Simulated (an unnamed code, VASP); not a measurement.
**Two plane-wave programs on AgSb**

INCAR

```
SYSTEM = AgSb
PREC = Accurate
ENCUT = 600
EDIFF = 1E-7
ISMEAR = 0
SIGMA = 0.1
LREAL = .FALSE.
LASPH = .TRUE.
NELM = 60
ALGO = Normal
ISIF = 3
LWAVE = .FALSE.
LCHARG = .FALSE.
GGA = PE
IBRION = 2
NSW = 90
EDIFFG = -0.04
```

Contents of KPOINTS:

```
Automatic mesh
0
G
  6 6 6
  0 0 0
```

The input POSCAR:

```
AgSb
1.0
    0.0000000000      2.9806550593      2.9806550593
    2.9806550593      0.0000000000      2.9806550593
    2.9806550593      2.9806550593      0.0000000000
Ag Sb
1 1
Direct
    0.0000000000      0.0000000000      0.0000000000
    0.7500000000      0.7500000000      0.7500000000
```

Input for the unnamed code:

```yaml
crystal:
  lattice:
    - [0.0, 2.9806550593, 2.9806550593]
    - [2.9806550593, 0.0, 2.9806550593]
    - [2.9806550593, 2.9806550593, 0.0]
  atoms:
    - { symbol: Ag, position: [0.0, 0.0, 0.0] }
    - { symbol: Sb, position: [0.75, 0.75, 0.75] }
basis:
  ecutwfc: 420
kpoints:
  mp_grid: { grid: [6, 6, 6] }
hamiltonian:
  xc: pbe
scf:
  occupations: { method: gaussian, width: 0.1 }
  lower_state_search: "off"
output:
  forces: true
  stress: true
  eigenvalues: true
relax:
  adjacent_minimum: "off"
  f_tol: 0.04
  max_steps: 70
  cell: { stress_tol: 0.4 }
```

Alike in both runs: task relaxation of cell and atoms; functional PBE; k mesh 6 × 6 × 6; occupations gaussian, width 0.1 eV; no spin polarisation.

```csv
,VASP,unnamed code
version,VASP 6.6.1,unnamed code
potentials or method,"VASP PAW PBE potentials, release 64 (Ag, Sb), cutoff 600 eV","scalar-relativistic, plane waves, PAW"
valence electrons in the cell,16,34
```

|  | VASP | unnamed code | unnamed code less VASP |
| --- | --- | --- | --- |
| gap on the k mesh at the Fermi level, each at its own relaxed structure (eV) | none | none | - |
| relaxed volume (Å³/atom) | 30.58 | 30.55 | -0.039 |
| relaxed length of the cell vector where the two differ most in proportion (Å) | 4.423 | 4.421 | -0.0019 |

A gap of «none» marks a metal or a gap that the smearing closes. VASP's potentials hold 16 valence electrons a cell and the unnamed code's 34, so a difference there can come from the potentials and not from the codes.

Neither program's run includes spin-orbit coupling. Noted on VASP's run: the volume moved by over 15 %.

Cost of the runs:

|  | unnamed code | VASP |
| --- | --- | --- |
| wall time | 6.5 s | not given |
| run on | 1 thread | 1 core |
| processor | Arm Neoverse V2 | AMD EPYC 9R45 (Zen 5) |
| launch command | `dft run input.yaml --threads 1 --pin off --max-ram 2560MiB --backend cpu --events-out ev --progress --plain --runs-dir out` | `mpirun -np 1 vasp_std > vasp.out` |

Each run was timed once on a shared host, so it is rough. The unnamed code's time covers its whole relaxation, of 3 steps. The unnamed code was a development build.
